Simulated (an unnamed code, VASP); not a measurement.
## Two plane-wave programs on HfC5

```
CELL_PARAMETERS angstrom
-2.44091 2.95250 3.39764
2.44091 -2.95250 3.39764
2.44091 2.95250 -3.39764
ATOMIC_POSITIONS crystal
Hf 0.50000 0.50000 0.00000
C 0.50000 0.84170 0.34170
C 0.50000 0.15830 0.65830
C 0.72737 0.22737 0.50000
C 0.27263 0.77263 0.50000
C 0.00000 0.50000 0.50000
```

Alike in both runs: task single point; functional PBE; k mesh 4 × 4 × 4; occupations gaussian, width 0.1 eV; no spin polarisation.

|  | VASP | unnamed code |
| --- | --- | --- |
| version | VASP 6.6.1 | unnamed code |
| potentials or method | VASP PAW PBE potentials, release 64 (Hf_pv, C) | scalar-relativistic, plane waves, PAW |
| plane-wave cutoff (eV) | 520 | 420 |
| valence electrons in the cell | 30 | 46 |

```csv
,VASP,unnamed code,unnamed code less VASP
gap on the k mesh at the Fermi level (eV),none,none,-
pressure (GPa),7.8,6.6,-1.26
"traceless stress, the component that is largest in VASP (GPa)",63.45,60.85,-2.592
rms of the force components (eV/Å),5.011,4.733,-0.2773
```

Atom by atom the forces differ by 0.277 eV/Å (rms over components). A gap of «none» marks a metal or a gap that the smearing closes. With one functional, cell and mesh, what is left measures potentials, basis and numerics. VASP's potentials hold 30 valence electrons a cell and the unnamed code's 46, so a difference there can come from the potentials and not from the codes.

The k mesh is coarse, so the values compare programs but aren't converged. Spin-orbit coupling is off throughout.

How long it took:

|  | VASP | unnamed code |
| --- | --- | --- |
| wall time | not given | 2.3 s |
| run on | 1 core | 1 thread |
| processor | AMD EPYC 9R45 (Zen 5) | Intel Xeon Platinum 8488C (Sapphire Rapids) |
| launch command | `mpirun -np 1 vasp_std > vasp.out` | `dft run input.yaml --threads 1 --pin off --max-ram 2560MiB --backend cpu --events-out ev --progress --plain --runs-dir out` |

Each run was timed once on a shared host, so it is rough. A run may also have computed things that aren't shown. The unnamed code was a development build.
